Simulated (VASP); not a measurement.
# Mg64Si32O (a cell with a defect) in VASP: single point with PBEsol

Aim: the single point of Mg64Si32O (a cell with a defect) with PBEsol.

All numbers are computed with VASP 6.6.1; they aren't measurements. Logs are shortened: lines on timing, memory, paths and dates and some standing lists are left out, and cuts for length are marked.

## 1. The cell of the first run

The cell holds a defect, 97 atoms: a = 12.649 Å, b = 12.649 Å, c = 12.649 Å, α = 90.00°, β = 90.00°, γ = 90.00°.

## 2. Single point, PBEsol

The input, INCAR:

```
PREC = Accurate
ENCUT = 520
EDIFF = 1E-6
ISMEAR = -1
SIGMA = 0.05
LREAL = Auto
LASPH = True
NELM = 60
ALGO = Normal
ISIF = 2
LWAVE = False
LCHARG = False
GGA = PS
ISYM = 0
NBANDS = 185
```

The input, KPOINTS:

```
Automatic mesh
0
Gamma
  1 1 1
  0.25 0.25 0.25
```

The input, POSCAR:

```
Mg64Si32O
1.0
   12.6494980000      0.0000000000      0.0000000000
    0.0000000000     12.6494980000      0.0000000000
    0.0000000000      0.0000000000     12.6494980000
Mg Si O
64 32 1
Direct
    0.3753270000      0.1236480000      0.1253630000
    0.3757800000      0.1239650000      0.6262000000
    0.3749210000      0.6245260000      0.1255140000
    0.3795120000      0.6170400000      0.6291540000
    0.8752520000      0.1252330000      0.1259890000
    0.8749840000      0.1251760000      0.6256880000
    0.8752080000      0.6251050000      0.1249450000
    0.8748260000      0.6256480000      0.6257120000
    0.1238990000      0.3750810000      0.1253660000
    0.1242550000      0.3755630000      0.6261760000
    0.1255090000      0.8750050000      0.1259720000
    0.1253320000      0.8748210000      0.6256920000
    0.6248440000      0.3746210000      0.1254740000
    0.6174370000      0.3791120000      0.6293530000
    0.6253250000      0.8749200000      0.1250000000
    0.6258660000      0.8745360000      0.6257210000
    0.1263970000      0.1261520000      0.3761020000
    0.1246610000      0.1244120000      0.8756340000
    0.1247400000      0.6248770000      0.3760670000
    0.1236490000      0.6252440000      0.8763850000
    0.6250730000      0.1245650000      0.3760900000
    0.6255260000      0.1233320000      0.8764190000
    0.6320200000      0.6316750000      0.3750110000
    0.6248850000      0.6245930000      0.8750300000
    0.1246370000      0.1243810000      0.1265440000
    0.1255670000      0.1253420000      0.6257840000
    0.1241370000      0.6244220000      0.1247050000
    0.1253960000      0.6244380000      0.6265960000
    0.6246700000      0.1238520000      0.1247240000
    0.6246480000      0.1251190000      0.6266040000
    0.6246830000      0.6243930000      0.1251680000
    0.6230000000      0.6226910000      0.6226670000
    0.3738990000      0.3736750000      0.3706340000
    0.3741490000      0.3738820000      0.8786950000
    0.3755000000      0.8750640000      0.3766480000
    0.3748140000      0.8738630000      0.8746530000
    0.8752750000      0.3752790000      0.3766350000
    0.8741630000      0.3745440000      0.8746590000
    0.8763740000      0.8761620000      0.3755140000
    0.8751860000      0.8749420000      0.8758280000
    0.3744130000      0.3741360000      0.1250890000
    0.3736810000      0.3733410000      0.6346190000
    0.3753280000      0.8744250000      0.1254040000
    0.3755090000      0.8725220000      0.6256760000
    0.8747500000      0.3750470000      0.1253770000
    0.8728010000      0.3753000000      0.6256480000
    0.8748930000      0.8746630000      0.1254850000
    0.8766060000      0.8763870000      0.6257190000
    0.3759910000      0.1245050000      0.3757420000
    0.3738990000      0.1229730000      0.8763300000
    0.3713050000      0.6278530000      0.3731830000
    0.3743670000      0.6245420000      0.8763750000
    0.8744360000      0.1255710000      0.3760720000
    0.8750270000      0.1244890000      0.8755750000
    0.8766360000      0.6255750000      0.3757730000
    0.8739660000      0.6251430000      0.8745280000
    0.1247340000      0.3757600000      0.3757370000
    0.1232430000      0.3736700000      0.8762780000
    0.1257500000      0.8742920000      0.3760390000
    0.1247520000      0.8747650000      0.8755780000
    0.6279760000      0.3712660000      0.3730820000
    0.6248490000      0.3740810000      0.8764260000
    0.6257820000      0.8763480000      0.3758050000
    0.6253700000      0.8736940000      0.8745030000
    0.0000920000      0.9998440000      0.0010460000
    0.0015780000      0.0014530000      0.5002530000
    0.9983350000      0.4997790000      0.9995700000
    0.9996940000      0.5000040000      0.5015020000
    0.5000200000      0.9980280000      0.9996070000
    0.5002380000      0.9994390000      0.5015120000
    0.4999960000      0.4997250000      0.0007480000
    0.5032700000      0.5032470000      0.4769470000
    0.2488800000      0.2486650000      0.0014750000
    0.2530050000      0.2527530000      0.5019200000
    0.2497780000      0.7499030000      0.0007470000
    0.2505870000      0.7474900000      0.5033330000
    0.7501790000      0.2494970000      0.0007490000
    0.7475500000      0.2505340000      0.5033330000
    0.7498820000      0.7496690000      0.0004020000
    0.7530080000      0.7527550000      0.5015190000
    0.2504270000      0.9996210000      0.2512970000
    0.2497940000      0.9993040000      0.7500450000
    0.2479940000      0.5000270000      0.2483090000
    0.2474840000      0.4994330000      0.7535460000
    0.7502220000      0.0003090000      0.2502660000
    0.7504650000      0.9997420000      0.7504730000
    0.7507250000      0.5005340000      0.2498750000
    0.7488560000      0.5002360000      0.7490710000
    0.9998740000      0.2501320000      0.2513310000
    0.9995610000      0.2495400000      0.7500270000
    0.0005630000      0.7500050000      0.2502330000
    0.9999970000      0.7502200000      0.7505010000
    0.5002820000      0.2477360000      0.2482980000
    0.4996950000      0.2471310000      0.7536530000
    0.5007970000      0.7503330000      0.2499810000
    0.5004830000      0.7485190000      0.7490330000
    0.4880320000      0.4872770000      0.6171640000
```

Potentials or basis: VASP PAW PBE potentials, release 64 (Mg, Si, O).

On the command line:

```console
> cat potpaw_PBE.64/Mg/POTCAR potpaw_PBE.64/Si/POTCAR potpaw_PBE.64/O/POTCAR > POTCAR
> mpirun -np 1 vasp_std > vasp.out
```

OUTCAR:

```text
PREC = Accurate
   ENCUT = 520
   EDIFF = 1E-6
   ISMEAR = -1
   LREAL = Auto
   LASPH = True
   NELM = 60
   ISIF = 2
   GGA = PS
   ISYM = 0

 ion  position               nearest neighbor table
   1  0.375  0.124  0.125-  93 2.72  81 2.74  73 2.74  69 2.75  50 3.15  43 3.15  29 3.15  49 3.17
                            41 3.17  25 3.17
   2  0.376  0.124  0.626-  70 2.73  82 2.74  94 2.74  74 2.75  30 3.15  42 3.16  50 3.16  26 3.17
                            49 3.17  44 3.18
   3  0.375  0.625  0.126-  83 2.73  71 2.74  75 2.74  95 2.75  51 3.13  52 3.15  31 3.16  43 3.16
                            41 3.17  27 3.17
   4  0.380  0.617  0.629-  97 2.15  96 2.72  84 2.73  76 2.81  72 2.87  32 3.08  42 3.08  52 3.13
                            28 3.22  44 3.23  51 3.24
   5  0.875  0.125  0.126-  85 2.73  77 2.74  89 2.74  65 2.74  25 3.15  45 3.16  53 3.16  54 3.17
                            47 3.17  29 3.17
   6  0.875  0.125  0.626-  90 2.73  86 2.74  78 2.74  66 2.74  48 3.15  53 3.16  54 3.16  46 3.16
                            30 3.17  26 3.17
   7  0.875  0.625  0.125-  67 2.73  87 2.73  79 2.73  91 2.74  27 3.15  47 3.16  45 3.16  56 3.17
                            31 3.17  55 3.17
   8  0.875  0.626  0.626-  80 2.73  92 2.74  68 2.74  88 2.74  56 3.15  55 3.16  46 3.17  28 3.17
                            48 3.17  32 3.19
   9  0.124  0.375  0.125-  83 2.72  89 2.74  73 2.74  67 2.75  58 3.15  45 3.15  27 3.15  57 3.17
[... 171 lines left out ...]
  95  0.501  0.750  0.250-  15 2.73  43 2.73  31 2.74  23 2.74  51 2.74   3 2.75  35 2.75  63 2.75

  96  0.500  0.749  0.749-  44 2.72   4 2.72  24 2.73  16 2.74  32 2.74  64 2.74  36 2.75  52 2.76

  97  0.488  0.487  0.617-  72 1.80  42 2.05  14 2.14   4 2.15  32 2.42

IMPORTANT INFORMATION: All symmetrisations will be switched off!
NOSYMM: (Re-)initialisation of all symmetry stuff for point group C_1.

----------------------------------------------------------------------------------------

                                     Primitive cell

  volume of cell :    2024.0436

  direct lattice vectors                    reciprocal lattice vectors
    12.649498000  0.000000000  0.000000000     0.079054521  0.000000000  0.000000000
     0.000000000 12.649498000  0.000000000     0.000000000  0.079054521  0.000000000
     0.000000000  0.000000000 12.649498000     0.000000000  0.000000000  0.079054521

  length of vectors
    12.649498000 12.649498000 12.649498000     0.079054521  0.079054521  0.079054521

  position of ions in fractional coordinates (direct lattice)
     0.375327000  0.123648000  0.125363000
     0.375780000  0.123965000  0.626200000
     0.374921000  0.624526000  0.125514000
     0.379512000  0.617040000  0.629154000
     0.875252000  0.125233000  0.125989000
     0.874984000  0.125176000  0.625688000
[... 224 lines left out ...]
   TEBEG  =    0.0;   TEEND  =   0.0 temperature during run
   PSTRESS=    0.0 pullay stress
   NELECT =     262.0000    total number of electrons
   NUPDOWN=      -1.0000    fix difference up-down
   EMIN   =  10.00;   EMAX   =-10.00  energy-range for DOS
   EFERMI =   0.00;   METHOD = LEGACY
   ISMEAR =    -1;   SIGMA  =   0.05  broadening in eV -4-tet -1-fermi 0-gaus
   EFERMI_NEDOS =   21; number of points for ismear=-14 and -15
   IALGO  =     38    algorithm
   IMIX   =      4    mixing-type and parameters
     AMIX     =   0.40;   BMIX     =  1.00
     AMIX_MAG =   1.60;   BMIX_MAG =  1.00
  volume/ion in A,a.u.               =      20.87       140.81
  Fermi-wavevector in a.u.,A,eV,Ry     =   0.828137  1.564951  9.331014  0.685810
  Thomas-Fermi vector in A             =   1.940461
   LORBIT       =      0    0 simple, 1 ext, 2 COOP (PROOUT), +10 PAW based schemes
   GGA     = PS    functional components
   LHFCALC =     F    Hartree Fock is set to
   AEXX    =    0.0000 exact exchange contribution
   IVDW    =     0    specifies the selected vdW correction
   LEPSILON=     F    determine dielectric tensor
   LRPA    =     F    only Hartree local field effects (RPA)
 non-spin polarized calculation
  energy-cutoff  :      520.00
  volume of cell :     2024.04
 maximum number of plane-waves:     54486
 NGX is ok and might be reduce to    96

 number of electron     261.9999999 magnetization

 Free energy of the ion-electron system (eV)
  ---------------------------------------------------
  ext. energy  EPLUGINS =         0.00000000
  ---------------------------------------------------
  free energy    TOTEN  =      -317.80665913 eV

  energy without entropy =     -317.79491095  energy(sigma->0) =     -317.80078504

 E-fermi :   3.7577     XC(G=0):  -8.9371

 val. band max:        3.5247029541   @ k =  -0.2500  -0.2500   0.2500
 cond. band min:       3.9848283981   @ k =  -0.2500  -0.2500   0.2500
 fundamental gap:      0.4601254440
 Fermi energy:         3.7577141249

 k-point     1 :       0.2500    0.2500    0.2500
  band No.  band energies     occupation
      1     -16.3560      2.00000
      2      -5.3618      2.00000
      3      -5.0602      2.00000
      4      -5.0165      2.00000
      5      -4.9617      2.00000
      6      -4.7540      2.00000
[... 573 lines left out ...]
    142       4.9596      0.00000
    143       4.9964      0.00000
 [bands above 143 left out]

------------------------ aborting loop because EDIFF is reached ----------------------------------------

  FORCE on cell =-STRESS in cart. coord.  units (eV):
  Direction    XX          YY          ZZ          XY          YZ          ZX
  --------------------------------------------------------------------------------------
  -------------------------------------------------------------------------------------
  Total        0.9094761      0.8876108      2.4591428      0.6029025     -0.3514495     -0.3442453
  in kB        0.7199163      0.7026083      1.9465899      0.4772410     -0.2781977     -0.2724951
  external PRESSURE =       1.1230382 kB  Pullay stress =       0.0000000 kB

 VOLUME and BASIS-vectors are now :
 -----------------------------------------------------------------------------
  energy-cutoff  :      520.00
  volume of cell :     2024.04
      direct lattice vectors                 reciprocal lattice vectors
    12.649498000  0.000000000  0.000000000     0.079054521  0.000000000  0.000000000
     0.000000000 12.649498000  0.000000000     0.000000000  0.079054521  0.000000000
     0.000000000  0.000000000 12.649498000     0.000000000  0.000000000  0.079054521

 POSITION                                       TOTAL-FORCE (eV/Angst)
 -----------------------------------------------------------------------------------
      4.74770      1.56409      1.58578        -0.008955     -0.011638     -0.014181
      4.75343      1.56810      7.92112        -0.002128      0.005734      0.001499
      4.74256      7.89994      1.58769         0.002336      0.002954     -0.005593
      4.80064      7.80525      7.95848        -0.027724     -0.044448     -0.004291
     11.07150      1.58413      1.59370        -0.004996     -0.005891     -0.005084
     11.06811      1.58341      7.91464        -0.003494     -0.005690     -0.003930
[... 89 lines left out ...]
      6.33086      9.46839      9.47489         0.008159     -0.029935      0.000885
      6.17336      6.16381      7.80681         0.137581      0.146958      0.045749
 -----------------------------------------------------------------------------------
    total drift:                                0.004538      0.009445     -0.031384

  FREE ENERGIE OF THE ION-ELECTRON SYSTEM (eV)
  ---------------------------------------------------
  free  energy   TOTEN  =      -317.8066591278 eV

  energy  without entropy=     -317.7949109516  energy(sigma->0) =     -317.80078504
```

It took 52 min on 1 thread of Intel Xeon Platinum 8259CL at 2.50GHz (Skylake/Cascade Lake), shared host; peak memory 2.1 GiB.

Results:

```
Free energy            : -317.8067 eV
Pressure               : 0.1 GPa
Largest force          : 0.206 eV/Å
Band gap on the k mesh : 0.46 eV
```

Forces on the atoms (eV/Å):
```
Mg  -0.009 -0.012 -0.014
Mg  -0.002  0.006  0.001
Mg   0.002  0.003 -0.006
Mg  -0.028 -0.044 -0.004
Mg  -0.005 -0.006 -0.005
Mg  -0.003 -0.006 -0.004
Mg  -0.014 -0.013  0.002
Mg   0.002 -0.001 -0.004
Mg  -0.012 -0.009 -0.014
Mg   0.005 -0.003  0.001
Mg  -0.007 -0.005 -0.006
Mg  -0.006 -0.004 -0.004
Mg   0.002  0.003 -0.004
Mg  -0.048 -0.026 -0.003
Mg  -0.013 -0.015  0.002
Mg  -0.001  0.002 -0.005
Mg  -0.006 -0.005 -0.009
Mg  -0.005 -0.006 -0.009
Mg  -0.011 -0.008 -0.007
Mg  -0.001 -0.013 -0.018
Mg  -0.008 -0.013 -0.007
Mg  -0.014 -0.001 -0.017
Mg  -0.008 -0.007 -0.030
Mg  -0.012 -0.011 -0.006
Mg   0.011  0.012  0.005
Mg   0.016  0.015  0.006
Mg   0.004  0.006  0.002
Mg   0.010 -0.007  0.018
Mg   0.006  0.005  0.002
Mg  -0.008  0.010  0.019
Mg   0.006  0.006  0.018
Mg   0.000 -0.001  0.033
Mg   0.007  0.006  0.020
Mg  -0.009 -0.010 -0.020
Mg  -0.012 -0.019 -0.010
Mg  -0.010  0.002  0.002
Mg  -0.018 -0.011 -0.010
Mg   0.002 -0.009  0.002
Mg   0.004  0.004 -0.021
Mg  -0.006 -0.006 -0.008
Mg   0.004  0.005  0.003
Mg   0.025  0.024  0.004
Mg   0.008  0.007  0.010
Mg  -0.004  0.012  0.000
Mg   0.008  0.008  0.009
Mg   0.013 -0.004  0.000
Mg   0.009  0.008  0.007
Mg   0.010  0.009  0.014
Mg   0.002  0.006  0.009
Mg   0.014  0.015 -0.003
Mg   0.000  0.017  0.003
Mg   0.000  0.001  0.001
Mg   0.006  0.019  0.011
Mg   0.006  0.008  0.004
Mg   0.010 -0.008 -0.003
Mg   0.017  0.008  0.008
Mg   0.006  0.002  0.009
Mg   0.016  0.014 -0.003
Mg   0.019  0.005  0.012
Mg   0.009  0.006  0.005
Mg   0.016  0.002  0.001
Mg  -0.002  0.000  0.000
Mg  -0.007  0.011 -0.003
Mg   0.008  0.016  0.009
Si  -0.005 -0.004 -0.002
Si  -0.002 -0.004 -0.001
Si  -0.003 -0.009 -0.010
Si   0.002 -0.002 -0.006
Si  -0.007 -0.005 -0.010
Si  -0.002  0.002 -0.005
Si  -0.002 -0.003  0.001
Si  -0.075 -0.084 -0.074
Si   0.006  0.006  0.007
Si  -0.005 -0.005  0.017
Si   0.015  0.012  0.004
Si   0.032  0.038 -0.029
Si   0.013  0.014  0.004
Si   0.041  0.029 -0.029
Si   0.007  0.006  0.011
Si  -0.020 -0.020  0.038
Si  -0.005 -0.003  0.001
Si   0.000 -0.002  0.003
Si  -0.012 -0.001 -0.008
Si  -0.026 -0.006  0.000
Si  -0.003 -0.010  0.002
Si  -0.005 -0.004  0.009
Si  -0.006 -0.017  0.013
Si  -0.030  0.007  0.000
Si  -0.004 -0.004  0.001
Si  -0.003  0.000  0.002
Si  -0.010 -0.003  0.002
Si  -0.004 -0.005  0.009
Si   0.000 -0.011 -0.008
Si  -0.007 -0.028  0.001
Si  -0.018 -0.005  0.012
Si   0.008 -0.030  0.001
O    0.138  0.147  0.046
```

Levels at points of the mesh, in eV from the valence-band top:
```tsv
k point	band 128	band 129	band 130	band 131	band 132	band 133	band 134	band 135
(0.25, 0.25, 0.25)	-0.28	-0.24	-0.08	-0.02	0.48	0.60	0.61	0.92
```

Caveat: the PAW data sets were made with another functional, which shifts forces and pressure a little.
